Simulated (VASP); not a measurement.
# CaF2 (Fm-3m) in VASP: a series of runs, part 2 of 3

VASP 6.6.1.

### Step 3. Single point, PBE

This run uses another cell than the first one, of 13.04 Å³/atom.

The input, INCAR:

```
SYSTEM = CaF2
PREC = Accurate
ENCUT = 600
EDIFF = 1E-6
ISMEAR = 0
SIGMA = 0.01
LREAL = .False.
LASPH = .True.
NELM = 120
ALGO = Normal
ISIF = 2
LWAVE = .False.
LCHARG = .True.
GGA = PE
LELF = .True.
LVHAR = .True.
NBANDS = 19
GGA_COMPAT = .False.
```

The input, KPOINTS:

```
Automatic mesh
0
Gamma
  6 6 6
  0 0 0
```

The input, POSCAR:

```
CaF2
1.0
    0.0000000000      2.6940900700      2.6940900700
    2.6940900700      0.0000000000      2.6940900700
    2.6940900700      2.6940900700      0.0000000000
Ca F
1 2
Direct
    0.0000000000      0.0000000000      0.0000000000
    0.2500000000      0.2500000000      0.2500000000
    0.7500000000      0.7500000000      0.7500000000
```

Potentials or basis: VASP PAW PBE potentials, release 64 (Ca_sv, F).

Run with:

```console
$ cat potpaw_PBE.64/Ca_sv/POTCAR potpaw_PBE.64/F/POTCAR > POTCAR
$ mpirun -np 1 vasp_std > vasp.out
```

OUTCAR:

```text
SYSTEM = CaF2
   PREC = Accurate
   ENCUT = 600
   EDIFF = 1E-6
   ISMEAR = 0
   LREAL = .False.
   LASPH = .True.
   NELM = 120
   ISIF = 2
   GGA = PE

 ion  position               nearest neighbor table
   1  0.000  0.000  0.000-   2 2.33   3 2.33   3 2.33   3 2.33   3 2.33   2 2.33   2 2.33   2 2.33

   2  0.250  0.250  0.250-   1 2.33   1 2.33   1 2.33   1 2.33
   3  0.750  0.750  0.750-   1 2.33   1 2.33   1 2.33   1 2.33

  LATTYP: Found a face centered cubic cell.
 ALAT       =     5.3881801400

  Lattice vectors:

 A1 = (   0.0000000000,   2.6940900700,   2.6940900700)
 A2 = (   2.6940900700,   0.0000000000,   2.6940900700)
 A3 = (   2.6940900700,   2.6940900700,   0.0000000000)

Analysis of symmetry for initial positions (statically):
=====================================================================
 Subroutine PRICEL returns:
 Original cell was already a primitive cell.

 Routine SETGRP: Setting up the symmetry group for a
 face centered cubic supercell.

 Subroutine GETGRP returns: Found 48 space group operations
 (whereof 48 operations were pure point group operations)
 out of a pool of 48 trial point group operations.

The static configuration has the point symmetry O_h .

Analysis of symmetry for dynamics (positions and initial velocities):
=====================================================================
 Subroutine PRICEL returns:
 Original cell was already a primitive cell.

 Routine SETGRP: Setting up the symmetry group for a
 face centered cubic supercell.

 Subroutine GETGRP returns: Found 48 space group operations
 (whereof 48 operations were pure point group operations)
 out of a pool of 48 trial point group operations.

The dynamic configuration has the point symmetry O_h .

 Subroutine INISYM returns: Found 48 space group operations
 (whereof 48 operations are pure point group operations),
 and found     1 'primitive' translations

[... 103 lines left out ...]
   EFERMI_NEDOS =   21; number of points for ismear=-14 and -15
   IALGO  =     38    algorithm
   IMIX   =      4    mixing-type and parameters
     AMIX     =   0.40;   BMIX     =  1.00
     AMIX_MAG =   1.60;   BMIX_MAG =  1.00
  volume/ion in A,a.u.               =      13.04        87.97
  Fermi-wavevector in a.u.,A,eV,Ry     =   1.391201  2.628988 26.333253  1.935440
  Thomas-Fermi vector in A             =   2.515063
   LORBIT       =      0    0 simple, 1 ext, 2 COOP (PROOUT), +10 PAW based schemes
   GGA     = PE    functional components
   LHFCALC =     F    Hartree Fock is set to
   AEXX    =    0.0000 exact exchange contribution
   IVDW    =     0    specifies the selected vdW correction
   LEPSILON=     F    determine dielectric tensor
   LRPA    =     F    only Hartree local field effects (RPA)
 non-spin polarized calculation
 Gauss-broadening in eV      SIGMA  =   0.01
  energy-cutoff  :      600.00
  volume of cell :       39.11
 maximum number of plane-waves:      1315
   NGX = 15   NGY = 15   NGZ = 15

 number of electron      23.9999983 magnetization

 Free energy of the ion-electron system (eV)
  ---------------------------------------------------
  ext. energy  EPLUGINS =         0.00000000
  ---------------------------------------------------
  free energy    TOTEN  =       -17.28532068 eV

  energy without entropy =      -17.28532068  energy(sigma->0) =      -17.28532068

 E-fermi :  -0.6169     XC(G=0):  -9.8358

 val. band max:       -0.7473323499   @ k =   0.5000   0.5000   0.0000
 cond. band min:       6.7782146262   @ k =   0.0000   0.0000   0.0000
 fundamental gap:      7.5255469761
 Fermi energy:        -0.6169040995

 k-point     1 :       0.0000    0.0000    0.0000
  band No.  band energies     occupation
      1     -36.5774      2.00000
      2     -20.7843      2.00000
      3     -19.9491      2.00000
      4     -17.5158      2.00000
      5     -17.5158      2.00000
      6     -17.5158      2.00000
[... 329 lines left out ...]
      6     -16.9612      2.00000
[... 11 lines left out ...]
     18      14.1252      0.00000
     19      14.2886      0.00000

------------------------ aborting loop because EDIFF is reached ----------------------------------------

  FORCE on cell =-STRESS in cart. coord.  units (eV):
  Direction    XX          YY          ZZ          XY          YZ          ZX
  --------------------------------------------------------------------------------------
  -------------------------------------------------------------------------------------
  Total        1.5611856      1.5611856      1.5611856      0.0000000     -0.0000000      0.0000000
  in kB       63.9585754     63.9585754     63.9585754      0.0000000     -0.0000000      0.0000000
  external PRESSURE =      63.9585754 kB  Pullay stress =       0.0000000 kB

 VOLUME and BASIS-vectors are now :
 -----------------------------------------------------------------------------
  energy-cutoff  :      600.00
  volume of cell :       39.11
      direct lattice vectors                 reciprocal lattice vectors
     0.000000000  2.694090070  2.694090070    -0.185591419  0.185591419  0.185591419
     2.694090070  0.000000000  2.694090070     0.185591419 -0.185591419  0.185591419
     2.694090070  2.694090070  0.000000000     0.185591419  0.185591419 -0.185591419

 POSITION                                       TOTAL-FORCE (eV/Angst)
 -----------------------------------------------------------------------------------
      0.00000      0.00000      0.00000        -0.000000      0.000000     -0.000000
      1.34705      1.34705      1.34705        -0.000000     -0.000000     -0.000000
      4.04114      4.04114      4.04114         0.000000     -0.000000      0.000000
 -----------------------------------------------------------------------------------
    total drift:                                0.000000     -0.000000      0.000000

  FREE ENERGIE OF THE ION-ELECTRON SYSTEM (eV)
  ---------------------------------------------------
  free  energy   TOTEN  =       -17.2853206784 eV

  energy  without entropy=      -17.2853206784  energy(sigma->0) =      -17.28532068
```

OSZICAR:

```text
N       E                     dE             d eps       ncg     rms          rms(c)
DAV:   1     0.230939967269E+03    0.23094E+03   -0.14678E+04   608   0.144E+03
DAV:   2    -0.627002906485E+01   -0.23721E+03   -0.23088E+03   712   0.378E+02
DAV:   3    -0.181806941645E+02   -0.11911E+02   -0.11852E+02   693   0.890E+01
DAV:   4    -0.185789574921E+02   -0.39826E+00   -0.39741E+00   939   0.126E+01
DAV:   5    -0.185817942974E+02   -0.28368E-02   -0.28367E-02   668   0.122E+00    0.798E+00
DAV:   6    -0.172661571749E+02    0.13156E+01   -0.53556E+00   647   0.162E+01    0.295E+00
DAV:   7    -0.172637407056E+02    0.24165E-02   -0.11539E-01   721   0.343E+00    0.171E+00
DAV:   8    -0.172825384399E+02   -0.18798E-01   -0.39854E-02   666   0.218E+00    0.227E-01
DAV:   9    -0.172844601594E+02   -0.19217E-02   -0.67082E-03   707   0.641E-01    0.124E-01
DAV:  10    -0.172852984159E+02   -0.83826E-03   -0.15923E-03   632   0.310E-01    0.227E-02
DAV:  11    -0.172853203917E+02   -0.21976E-04   -0.14210E-04   720   0.925E-02    0.141E-02
DAV:  12    -0.172853205063E+02   -0.11459E-06   -0.16047E-05   726   0.413E-02    0.237E-03
DAV:  13    -0.172853206784E+02   -0.17215E-06   -0.29444E-06   669   0.148E-02
   1 F= -.17285321E+02 E0= -.17285321E+02  d E =-.103267E-77
```

stdout:

```text
POSCAR found type information on POSCAR CaF
 POSCAR found :  2 types and       3 ions
 scaLAPACK will be used
 LDA part: xc-table for (Slater+PW92), standard interpolation
 POSCAR, INCAR and KPOINTS ok, starting setup
 FFT: planning ... GRIDC
 FFT: planning ... GRID_SOFT
 FFT: planning ... GRID
 WAVECAR not read
 entering main loop
```

Wall time 21 s (1 thread of Intel Xeon 8259CL, shared host); peak memory 0.17 GiB.

Results:

```yaml
Free_energy: -17.2853 eV
Pressure: 6.4 GPa
Band_gap_on_the_k_mesh: 7.53 eV (least direct gap 7.79 eV)
```

Levels at points of the mesh, in eV from the valence-band top:
```tsv
k point	band 9	band 10	band 11	band 12	band 13	band 14	band 15	band 16
(0.00, 0.00, 0.00)	-2.24	-0.26	-0.26	-0.26	7.53	9.33	9.33	11.55
(0.50, 0.00, 0.00)	-1.34	-1.29	-0.86	-0.86	9.56	9.56	10.01	10.94
(0.50, 0.50, 0.00)	-1.70	-0.39	-0.39	0.00	8.23	9.76	10.31	11.14
```

Caveat: the cell stands under pressure. A k mesh can miss the band edges.

### Step 4. Single point, PBE

This run uses another cell than the first one, of 13.31 Å³/atom.

The input, INCAR:

```
PREC = Accurate
ENCUT = 600
EDIFF = 1E-6
ISMEAR = 0
SIGMA = 0.01
LREAL = False
LASPH = True
NELM = 120
ALGO = Normal
ISIF = 2
LWAVE = False
LCHARG = False
GGA = PE
NBANDS = 19
GGA_COMPAT = False
```

The input, KPOINTS:

```
regular mesh
0
Gamma
  6 6 6
```

The input, POSCAR:

```
CaF2
1.0
    0.0000000000      2.7126705887      2.7126705887
    2.7126705887      0.0000000000      2.7126705887
    2.7126705887      2.7126705887      0.0000000000
Ca F
1 2
Direct
    0.0000000000      0.0000000000      0.0000000000
    0.2500000000      0.2500000000      0.2500000000
    0.7500000000      0.7500000000      0.7500000000
```

Run with:

```console
$ cat potpaw_PBE.64/Ca_sv/POTCAR potpaw_PBE.64/F/POTCAR > POTCAR
$ mpirun -np 1 vasp_std > vasp.out
```

Run time: 17 s. Hardware: 1 thread of Intel Xeon 8259CL, shared host; peak memory 0.18 GiB.

It converged, with:

* Free energy: -17.3144 eV
* Pressure: 4.3 GPa
* Band gap on the k mesh: 7.40 eV (least direct gap 7.66 eV)

Levels at points of the mesh, in eV from the valence-band top:
| k point | band 8 | band 9 | band 10 | band 11 | band 12 | band 13 | band 14 | band 15 | band 16 | band 17 |
| --- | --- | --- | --- | --- | --- | --- | --- | --- | --- | --- |
| (0.00, 0.00, 0.00) | -2.17 | -2.17 | -0.26 | -0.26 | -0.26 | 7.40 | 9.25 | 9.25 | 11.39 | 11.39 |
| (0.50, 0.00, 0.00) | -1.56 | -1.31 | -1.26 | -0.85 | -0.85 | 9.47 | 9.47 | 9.88 | 10.84 | 11.10 |
| (0.50, 0.50, 0.00) | -1.67 | -1.67 | -0.38 | -0.38 | 0.00 | 8.18 | 9.64 | 10.19 | 11.00 | 11.00 |

Caveat: the cell stands under pressure. As with any semilocal functional, this PBE gap is likely too small.

[end of part 2 of 3]
